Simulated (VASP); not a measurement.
Sn15Se17 (a cell with a defect): single point with PBE

System: Sn15Se17 (a cell with a defect).

```
Se Sn
1.0
     0.00000    0.00000   -9.13456
     0.00000   -8.41079    4.56728
   -11.78476    0.00000    0.00000
Se Sn
17 15
Cartesian
  -4.6160 -1.0513 -3.6313
  -10.0209 -3.1820 -2.1069
  -10.0700 -3.1422 -6.7371
  -10.0209 -7.3315 2.4604
  -10.0700 -7.3713 -2.1698
  -4.1757 -3.1236 -0.0694
  -4.2287 -3.3296 -4.6969
  -4.1757 -7.3899 -4.6366
  -4.2287 -7.1839 -0.1296
  -7.7133 -1.0513 -4.3812
  -7.5642 -1.0513 0.1078
  -7.5881 -5.2537 0.1289
  -7.5881 -5.2598 -4.4384
  -1.7155 -1.0513 -2.5015
  -1.7336 -1.0513 -6.8819
  -1.6618 -5.2467 2.2127
  -1.6618 -5.2668 -2.3545
  -4.4836 -1.0513 -7.3683
  -4.4115 -5.1350 1.8312
  -4.4115 -5.3785 -2.7361
  -1.4455 -3.0866 -0.5870
  -1.4318 -3.1409 -5.0384
  -1.4455 -7.4269 -5.1543
  -1.4318 -7.3726 -0.4711
  -7.2483 -3.1449 -1.7605
  -7.3594 -3.1381 -6.2649
  -7.2483 -7.3686 2.8068
  -7.3594 -7.3754 -1.6976
  -10.4972 -1.0513 -3.8478
  -10.3011 -1.0513 0.5056
  -10.3239 -5.2421 0.5492
  -10.3239 -5.2713 -4.0181
```

```yaml
Program: VASP 6.6.1
Task: single point
Functional: PBE
Potentials_or_basis: VASP PAW PBE potentials, release 64 (Se, Sn_d)
Cutoff: 520 eV
k_mesh: 2 × 2 × 2
Occupations: gaussian, width 0.01 eV
Spin: no spin polarisation
Dipole_correction: no
Further_INCAR_settings: LREAL = Auto; ALGO = Fast; EDIFF = 1e-06; NBANDS = 178
```

```yaml
Pressure: 0.1 GPa
Largest_force: 0.023 eV/Å
Band_gap_on_the_k_mesh: zero (bands 156 and 157 overlap by 0.12 eV)
```

Forces in eV/Å, atoms in the order of the input:
```
Se  -0.015  0.000 -0.002
Se  -0.014  0.005  0.012
Se  -0.013  0.004  0.008
Se  -0.014 -0.005  0.012
Se  -0.013 -0.004  0.008
Se  -0.004 -0.003 -0.007
Se  -0.002 -0.001  0.001
Se  -0.004  0.003 -0.007
Se  -0.002  0.001  0.001
Se   0.006  0.000  0.009
Se   0.001  0.000  0.009
Se   0.006  0.000  0.007
Se   0.006  0.000  0.007
Se  -0.006  0.000 -0.011
Se   0.008  0.000 -0.005
Se   0.020  0.002 -0.010
Se   0.020 -0.002 -0.010
Sn  -0.019  0.000  0.005
Sn  -0.001 -0.008  0.006
Sn  -0.001  0.008  0.006
Sn   0.006  0.002  0.003
Sn   0.004  0.006  0.016
Sn   0.006 -0.002  0.003
Sn   0.004 -0.006  0.016
Sn   0.009  0.001 -0.001
Sn   0.016  0.008 -0.006
Sn   0.009 -0.001 -0.001
Sn   0.016 -0.008 -0.006
Sn  -0.006  0.000 -0.018
Sn  -0.009  0.000 -0.011
Sn  -0.008  0.002 -0.015
Sn  -0.008 -0.002 -0.015
```

Stress tensor (GPa, compression positive):
```
 0.24  0.00  0.13
 0.00  0.32  0.00
 0.13  0.00 -0.17
```

Levels at points of the mesh, in eV from the Fermi level:
| k point | band 152 | band 153 | band 154 | band 155 | band 156 | band 157 | band 158 | band 159 | band 160 | band 161 |
| --- | --- | --- | --- | --- | --- | --- | --- | --- | --- | --- |
| (0.00, 0.00, 0.00) | -0.98 | -0.97 | -0.94 | -0.83 | -0.39 | 0.13 | 0.73 | 0.86 | 0.91 | 0.95 |
| (0.50, 0.00, 0.00) | -0.85 | -0.72 | -0.64 | -0.58 | -0.43 | 0.00 | 0.68 | 0.72 | 0.95 | 1.13 |
| (0.00, 0.50, 0.00) | -0.75 | -0.67 | -0.64 | -0.50 | -0.28 | 0.02 | 0.85 | 0.91 | 0.98 | 0.99 |
| (0.00, 0.00, 0.50) | -1.18 | -1.11 | -0.87 | -0.76 | 0.12 | 0.28 | 1.06 | 1.08 | 1.16 | 1.20 |
| (0.50, 0.00, 0.50) | -0.88 | -0.84 | -0.79 | -0.77 | -0.01 | 0.26 | 1.13 | 1.44 | 1.49 | 1.52 |
| (0.00, 0.50, 0.50) | -0.74 | -0.67 | -0.57 | -0.55 | -0.12 | 0.28 | 0.98 | 1.19 | 1.25 | 1.40 |

It took 26 min on 1 thread of Oxide Virtual Turin-like Processor, on a shared host, peak memory 1.2 GiB.

Caveat: the k points lie up to 0.39 Å⁻¹ apart; spin-orbit coupling is left out, which moves the levels of the heavy elements.
